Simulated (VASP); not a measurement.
# InSb (F-43m) in VASP: notebook

InSb is run at these levels: PBE; tasks: vibrations by perturbation theory, elastic constants.

Program: VASP 6.6.1. These are calculated values, not measurements. Logs are shortened: lines on timing, memory, paths and dates and some standing lists are left out, and cuts for length are marked.

### Step 1. The cell of the first run

Symmetry: F-43m, No. 216, cubic system. The conventional cell has a = 6.662 Å, b = 6.662 Å, c = 6.662 Å, α = 90.00°, β = 90.00°, γ = 90.00°. In (site symmetry -43m) has 4 Sb at 2.88 Å within 3.8 Å. Within 3.8 Å of Sb (site symmetry -43m) lie 4 In at 2.88 Å.

### Step 2. Vibrations by perturbation theory, PBE

The input, INCAR:

```
SYSTEM = InSb
PREC     = Accurate       ! precision mode
ENCUT    = 520            ! plane-wave cutoff, eV
EDIFF    = 1E-8           ! SCF threshold, eV
ISMEAR   = -1             ! smearing method
SIGMA    = 0.15           ! smearing width, eV
LREAL    = .FALSE.        ! projectors in reciprocal space
LASPH    = .TRUE.         ! aspherical terms in the spheres
NELM     = 60             ! most SCF steps
ALGO     = Normal         ! electronic algorithm
ISIF     = 2              ! what is computed and relaxed
LWAVE    = .FALSE.        ! write WAVECAR
LCHARG   = .TRUE.         ! write CHGCAR
GGA      = PE             ! functional
IBRION   = 8              ! ionic algorithm
NSW      = 1              ! ionic steps
```

The input, KPOINTS:

```
regular mesh
0
G
  8 8 8
  0 0 0
```

The input, POSCAR:

```
InSb
1.0
    0.0000000000      3.3308000000      3.3308000000
    3.3308000000      0.0000000000      3.3308000000
    3.3308000000      3.3308000000      0.0000000000
In Sb
1 1
Direct
    0.0000000000      0.0000000000      0.0000000000
    0.2500000000      0.2500000000      0.2500000000
```

Potentials or basis: VASP PAW PBE potentials, release 64 (In_d, Sb).

Launch:

```bash
cat potpaw_PBE.64/In_d/POTCAR potpaw_PBE.64/Sb/POTCAR > POTCAR
mpirun -np 1 vasp_std > vasp.out
```

OUTCAR:

```text
SYSTEM = InSb
   PREC = Accurate
   ENCUT = 520
   EDIFF = 1E-8
   ISMEAR = -1
   LREAL = .FALSE.
   LASPH = .TRUE.
   NELM = 60
   ISIF = 2
   GGA = PE
   IBRION = 8
   NSW = 1

 ion  position               nearest neighbor table
   1  0.000  0.000  0.000-   2 2.88   2 2.88   2 2.88   2 2.88
   2  0.250  0.250  0.250-   1 2.88   1 2.88   1 2.88   1 2.88

  LATTYP: Found a face centered cubic cell.
 ALAT       =     6.6616000000

  Lattice vectors:

 A1 = (   0.0000000000,   3.3308000000,   3.3308000000)
 A2 = (   3.3308000000,   0.0000000000,   3.3308000000)
 A3 = (   3.3308000000,   3.3308000000,   0.0000000000)

Analysis of symmetry for initial positions (statically):
=====================================================================
 Subroutine PRICEL returns:
 Original cell was already a primitive cell.

 Routine SETGRP: Setting up the symmetry group for a
 face centered cubic supercell.

 Subroutine GETGRP returns: Found 24 space group operations
 (whereof 24 operations were pure point group operations)
 out of a pool of 48 trial point group operations.

The static configuration has the point symmetry T_d .

Analysis of symmetry for dynamics (positions and initial velocities):
=====================================================================
 Subroutine PRICEL returns:
 Original cell was already a primitive cell.

 Routine SETGRP: Setting up the symmetry group for a
 face centered cubic supercell.

 Subroutine GETGRP returns: Found 24 space group operations
 (whereof 24 operations were pure point group operations)
 out of a pool of 48 trial point group operations.

The dynamic configuration has the point symmetry T_d .

 Subroutine INISYM returns: Found 24 space group operations
 (whereof 24 operations are pure point group operations),
 and found     1 'primitive' translations

----------------------------------------------------------------------------------------

                                     Primitive cell

  volume of cell :      73.9053

  direct lattice vectors                    reciprocal lattice vectors
     0.000000000  3.330800000  3.330800000    -0.150114087  0.150114087  0.150114087
     3.330800000  0.000000000  3.330800000     0.150114087 -0.150114087  0.150114087
     3.330800000  3.330800000  0.000000000     0.150114087  0.150114087 -0.150114087

  length of vectors
     4.710462534  4.710462534  4.710462534     0.260005225  0.260005225  0.260005225

  position of ions in fractional coordinates (direct lattice)
     0.000000000  0.000000000  0.000000000
     0.250000000  0.250000000  0.250000000

  ion indices of the primitive-cell ions
   primitive index   ion index
                 1           1
                 2           2

----------------------------------------------------------------------------------------

 KPOINTS: regular mesh

Automatic generation of k-mesh.
 Grid dimensions read from file:
 generate k-points for:    8    8    8

 Generating k-lattice:

  Cartesian coordinates                     Fractional coordinates (reciprocal lattice)
    -0.018764261  0.018764261  0.018764261     0.125000000  0.000000000  0.000000000
     0.018764261 -0.018764261  0.018764261     0.000000000  0.125000000  0.000000000
     0.018764261  0.018764261 -0.018764261     0.000000000  0.000000000  0.125000000

  Length of vectors
     0.032500653  0.032500653  0.032500653

  Shift w.r.t. Gamma in fractional coordinates (k-lattice)
     0.000000000  0.000000000  0.000000000

[... 75 lines left out ...]
   GGA     = PE    functional components
   LHFCALC =     F    Hartree Fock is set to
   AEXX    =    0.0000 exact exchange contribution
   IVDW    =     0    specifies the selected vdW correction
   LEPSILON=     F    determine dielectric tensor
   LRPA    =     F    only Hartree local field effects (RPA)
 non-spin polarized calculation
  energy-cutoff  :      520.00
  volume of cell :       73.91
 maximum number of plane-waves:      2012
   NGX = 17   NGY = 17   NGZ = 17

--------------------------------------- Ionic step        1  -------------------------------------------

 number of electron      18.0000008 magnetization

 Free energy of the ion-electron system (eV)
  ---------------------------------------------------
  ext. energy  EPLUGINS =         0.00000000
  ---------------------------------------------------
  free energy    TOTEN  =        -6.95171596 eV

  energy without entropy =       -6.93983844  energy(sigma->0) =       -6.94577720

 E-fermi :   4.4470     XC(G=0):  -8.3336

 val. band max:        4.2627921969   @ k =   0.0000   0.0000   0.0000
 cond. band min:       4.6632431828   @ k =   0.5000   0.0000   0.0000
 fundamental gap:      0.4004509858
 Fermi energy:         4.4470248862

 k-point     1 :       0.0000    0.0000    0.0000
  band No.  band energies     occupation
      1     -10.1833      2.00000
      2     -10.1833      2.00000
      3     -10.1833      2.00000
      4     -10.1192      2.00000
      5     -10.1192      2.00000
      6      -5.9559      2.00000
      7       3.6079      1.99259
      8       4.2628      1.54701
      9       4.2628      1.54701
     10       4.2628      1.54701
     11       7.2289      0.00000
     12       7.2289      0.00000
     13       7.2289      0.00000
[... 354 lines left out ...]
  band No.  band energies     occupation
      1     -10.2236      2.00000
      2     -10.1659      2.00000
      3     -10.1614      2.00000
      4     -10.1219      2.00000
      5     -10.1176      2.00000
      6      -4.5544      2.00000
      7      -1.0026      2.00000
      8       1.8788      2.00000
      9       2.8277      1.99996
     10       6.3302      0.00001
     11       7.7339      0.00000
     12       9.1387      0.00000
     13      10.1510      0.00000

 [... further k-points ...]
[... 5 lines left out ...]
  --------------------------------------------------------------------------------------
  -------------------------------------------------------------------------------------
  Total       -0.1821922     -0.1821922     -0.1821922     -0.0000000      0.0000000     -0.0000000
  in kB       -3.9497048     -3.9497048     -3.9497048     -0.0000000      0.0000000     -0.0000000
  external PRESSURE =      -3.9497048 kB  Pullay stress =       0.0000000 kB

 VOLUME and BASIS-vectors are now :
 -----------------------------------------------------------------------------
  energy-cutoff  :      520.00
  volume of cell :       73.91
      direct lattice vectors                 reciprocal lattice vectors
     0.000000000  3.330800000  3.330800000    -0.150114087  0.150114087  0.150114087
     3.330800000  0.000000000  3.330800000     0.150114087 -0.150114087  0.150114087
     3.330800000  3.330800000  0.000000000     0.150114087  0.150114087 -0.150114087

 POSITION                                       TOTAL-FORCE (eV/Angst)
 -----------------------------------------------------------------------------------
      0.00000      0.00000      0.00000         0.000000      0.000000     -0.000000
      1.66540      1.66540      1.66540        -0.000000     -0.000000      0.000000
 -----------------------------------------------------------------------------------
    total drift:                               -0.000000     -0.000000     -0.000000

  FREE ENERGIE OF THE ION-ELECTRON SYSTEM (eV)
  ---------------------------------------------------
  free  energy   TOTEN  =        -6.9517159609 eV

  energy  without entropy=       -6.9398384410  energy(sigma->0) =       -6.94577720

[... ionic steps 2 to 3 ...]

--------------------------------------- Ionic step        4  -------------------------------------------

------------------------ aborting loop because EDIFF is reached ----------------------------------------

[... ionic steps 5 to 6 ...]

--------------------------------------- Ionic step        7  -------------------------------------------

 Free energy of the ion-electron system (eV)
  ---------------------------------------------------
  ---------------------------------------------------
  free energy    TOTEN  =        -0.02709093 eV

  energy without entropy =       -0.02709093

------------------------ aborting loop because EDIFF is reached ----------------------------------------

 INTERNAL STRAIN TENSOR  FOR ION    2  DIRECTION 1   (eV/Angst):
 -----------------------------------------------------------------------------
     0.00775  0.00000  0.00000
     0.00000 -0.00128 -5.62969
     0.00000 -5.62969 -0.00128

 INTERNAL STRAIN TENSOR FOR ION    2 for displacements in x,y,z  (eV/Angst):
          X           Y           Z          XY          YZ          ZX
  --------------------------------------------------------------------------------
  x     0.00000    -0.00000    -0.00000     0.00000    -5.62969     0.00000
  y     0.00000     0.00000     0.00000     0.00000     0.00000    -5.62969
  z    -0.00000    -0.00000     0.00000    -5.62969     0.00000     0.00000

 SECOND DERIVATIVES (NOT SYMMETRIZED)
 ------------------------------------
               1X          1Y          1Z          2X          2Y          2Z
  1X    -5.617329    0.000000    0.000000    5.617329    0.000000    0.000000
  1Y     0.000000   -5.617329    0.000000    0.000000    5.617329    0.000000
  1Z     0.000000    0.000000   -5.617329    0.000000    0.000000    5.617329
  2X     5.592638    0.000000    0.000000   -5.592638    0.000000    0.000000
  2Y     0.000000    5.592638    0.000000    0.000000   -5.592638    0.000000
  2Z     0.000000    0.000000    5.592638    0.000000    0.000000   -5.592638

 Eigenvectors and eigenvalues of the dynamical matrix
 ----------------------------------------------------

   1 f  =    4.814916 THz    30.253012 2PiTHz  160.608322 cm-1    19.912885 meV
             X         Y         Z           dx          dy          dz
      0.000000  0.000000  0.000000     0.000000    0.718155    0.000000
      1.665400  1.665400  1.665400     0.000000   -0.695883    0.000000
[... 21 lines left out ...]
   6 f/i=    0.005300 THz     0.033300 2PiTHz    0.176787 cm-1     0.021919 meV
             X         Y         Z           dx          dy          dz
      0.000000  0.000000  0.000000     0.000000    0.000000   -0.695883
      1.665400  1.665400  1.665400     0.000000    0.000000   -0.718155

--------------------------------------------------------------------------------------------------------

 ELASTIC MODULI CONTR FROM IONIC RELAXATION (kBar)
 Direction    XX          YY          ZZ          XY          YZ          ZX
 --------------------------------------------------------------------------------
 XX          -0.0000     -0.0000     -0.0000     -0.0000     -0.0000      0.0000
 YY          -0.0000     -0.0000     -0.0000     -0.0000     -0.0000      0.0000
 ZZ          -0.0000     -0.0000     -0.0000     -0.0000     -0.0000      0.0000
 XY          -0.0000     -0.0000     -0.0000   -123.4670     -0.0000      0.0000
 YZ          -0.0000     -0.0000     -0.0000     -0.0000   -123.4670      0.0000
 ZX           0.0000      0.0000      0.0000      0.0000      0.0000   -123.4670
 --------------------------------------------------------------------------------
```

Run time: 13 min. Hardware: 1 thread of Intel Xeon 8259CL, shared host; peak memory 0.41 GiB.

Results:

- Highest phonon frequency at Γ, LO-TO splitting left out: 161 cm⁻¹

Phonon frequencies in cm⁻¹ (negative: imaginary):
| q point | frequencies |
| --- | --- |
| (0.000, 0.000, 0.000) | 0 0 0 161 161 161 |

Caveat: spin-orbit coupling is left out, which moves the levels of the heavy elements.

### Step 3. Elastic constants, PBE

The input, INCAR:

```
SYSTEM = InSb
ALGO = Normal ; EDIFF = 1E-8
ENCUT = 600 ; GGA = PE
IBRION = 6 ; ISIF = 3
ISMEAR = -1 ; LASPH = .TRUE.
LCHARG = .TRUE. ; LREAL = .FALSE.
LWAVE = .FALSE. ; NELM = 60
NFREE = 2 ; NSW = 1
POTIM = 0.015 ; PREC = Accurate
SIGMA = 0.15
```

The input, KPOINTS:

```
k-points
0
G
  8 8 8
  0 0 0
```

POSCAR is that of step 2.

Potentials or basis: VASP PAW PBE potentials, release 64 (In_d, Sb).

Launch:

```bash
cat potpaw_PBE.64/In_d/POTCAR potpaw_PBE.64/Sb/POTCAR > POTCAR
mpirun -np 1 vasp_std > vasp.out
```

OUTCAR:

```text
SYSTEM = InSb
   EDIFF = 1E-8
   ENCUT = 600
   GGA = PE
   IBRION = 6
   ISIF = 3
   ISMEAR = -1
   LASPH = .TRUE.
   LREAL = .FALSE.
   NELM = 60
   NFREE = 2
   NSW = 1
   POTIM = 0.015
   PREC = Accurate

 ion  position               nearest neighbor table
[... 834 lines left out ...]
   1 f  =    4.809236 THz    30.217319 2PiTHz  160.418834 cm-1    19.889392 meV
             X         Y         Z           dx          dy          dz
      0.000000  0.000000  0.000000     0.000000    0.717586    0.000000
      1.665400  1.665400  1.665400     0.000000   -0.696470    0.000000
[... 21 lines left out ...]
   6 f/i=    0.001359 THz     0.008540 2PiTHz    0.045336 cm-1     0.005621 meV
             X         Y         Z           dx          dy          dz
      0.000000  0.000000  0.000000     0.000000    0.000000   -0.696470
      1.665400  1.665400  1.665400     0.000000    0.000000   -0.717586

--------------------------------------------------------------------------------------------------------

 ELASTIC MODULI CONTR FROM IONIC RELAXATION (kBar)
 Direction    XX          YY          ZZ          XY          YZ          ZX
 --------------------------------------------------------------------------------
 XX          -0.0000      0.0000      0.0000      0.0000     -0.0000      0.0000
 YY           0.0000     -0.0000      0.0000      0.0000      0.0000     -0.0000
 ZZ           0.0000      0.0000     -0.0000     -0.0000      0.0000      0.0000
 XY           0.0000      0.0000     -0.0000   -137.4330      0.0000      0.0000
 YZ          -0.0000      0.0000      0.0000      0.0000   -137.4330      0.0000
 ZX           0.0000     -0.0000      0.0000      0.0000      0.0000   -137.4330
 --------------------------------------------------------------------------------

 TOTAL ELASTIC MODULI (kBar)
 Direction    XX          YY          ZZ          XY          YZ          ZX
 --------------------------------------------------------------------------------
 XX         520.2363    263.9217    263.9217      0.0000     -0.0000      0.0000
 YY         263.9217    520.2363    263.9217      0.0000      0.0000     -0.0000
 ZZ         263.9217    263.9217    520.2363     -0.0000     -0.0000      0.0000
 XY           0.0000      0.0000     -0.0000    235.5206      0.0000      0.0000
 YZ          -0.0000      0.0000     -0.0000      0.0000    235.5206      0.0000
 ZX           0.0000     -0.0000      0.0000      0.0000      0.0000    235.5206
 --------------------------------------------------------------------------------
```

It took 79 min on 1 thread of Intel Xeon 8259CL, shared host; peak memory 0.49 GiB.

What came out:

| Quantity | Value |
| --- | --- |
| Elastic constants C11, C12, C44 | 52, 26, 24 GPa |
| Voigt bulk modulus | 35 GPa |
| Highest phonon frequency at Γ, LO-TO splitting left out | 160 cm⁻¹ |

Phonon frequencies in cm⁻¹ (negative: imaginary):
| q point | frequencies |
| --- | --- |
| (0.000, 0.000, 0.000) | 0 0 0 160 160 160 |

Elastic tensor in Voigt notation (GPa, in the Cartesian axes of the cell as first typed):
```
52 26 26  0  0  0
26 52 26  0  0  0
26 26 52  0  0  0
 0  0  0 24  0  0
 0  0  0  0 24  0
 0  0  0  0  0 24
```

Clamped-ion elastic tensor (GPa):
```
52 26 26  0  0  0
26 52 26  0  0  0
26 26 52  0  0  0
 0  0  0 37  0  0
 0  0  0  0 37  0
 0  0  0  0  0 37
```

Note on the elastic constants: the cell is under a tension of 0.38 GPa (a pressure of −0.38 GPa), the mean of the first three numbers on OUTCAR's first "in kB" line. That line isn't among those quoted here. By the convention of its IBRION = 6 tables, VASP leaves the pressure out of the nine constants of the upper-left block (C11, C12, …, C33). The slopes of stress against strain, which give the moduli and decide stability, include it. So 0.38 GPa was taken from those nine, and the others, such as C44, are unchanged. The table in the OUTCAR excerpt is as VASP printed it.

Caveat: spin-orbit coupling is left out, which moves the levels of the heavy elements.
